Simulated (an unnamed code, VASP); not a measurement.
## One calculation of CuW2, two programs

```
Cu W
1.0
     4.64140    0.00000    0.00000
    -2.32070    4.01957    0.00000
     0.00000    0.00000    2.59509
Cu W
1 2
Direct
  0.00000 0.00000 0.50000
  0.66667 0.33333 0.50000
  0.33333 0.66667 0.50000
```

Alike in both runs: task relaxation of cell and atoms; functional PBE; k mesh 12 × 12 × 18; occupations gaussian, width 0.1 eV; no spin polarisation.

|  | VASP | unnamed code |
| --- | --- | --- |
| version | VASP 6.6.1 | unnamed code |
| potentials or method | VASP PAW PBE potentials, release 64 (Cu, W_sv) | scalar-relativistic, plane waves, PAW |
| plane-wave cutoff (eV) | 600 | 420 |
| valence electrons in the cell | 39 | 47 |

VASP gave:

```
gap on the k mesh at the Fermi level, each at its own relaxed structure (eV)  : none
relaxed volume (Å³/atom)                                                      : 16.26
relaxed length of the cell vector where the two differ most in proportion (Å) : 4.641
```

Question: Which values does the unnamed code return?

Answer: gap on the k mesh at the Fermi level, each at its own relaxed structure (eV): none; relaxed volume (Å³/atom): 16.22; relaxed length of the cell vector where the two differ most in proportion (Å): 4.636.

A gap of «none» marks a metal or a gap that the smearing closes. VASP's potentials hold 39 valence electrons a cell and the unnamed code's 47, so a difference there can come from the potentials and not from the codes.

Neither program's run includes spin-orbit coupling.

Cost of the runs:

|  | VASP | unnamed code |
| --- | --- | --- |
| wall time | not given | 145 s |
| run on | 1 core | 1 thread |
| processor | Intel Xeon 8259CL | not recorded |
| launch command | `mpirun -np 1 vasp_std > vasp.out` | `dft run input.yaml --threads 1 --pin off --max-ram 2560MiB --backend cpu --events-out ev --progress --plain --runs-dir out` |

Each run was timed once on a shared host, so it is rough. The unnamed code's time covers its whole relaxation, of 5 steps. The unnamed code was a development build.
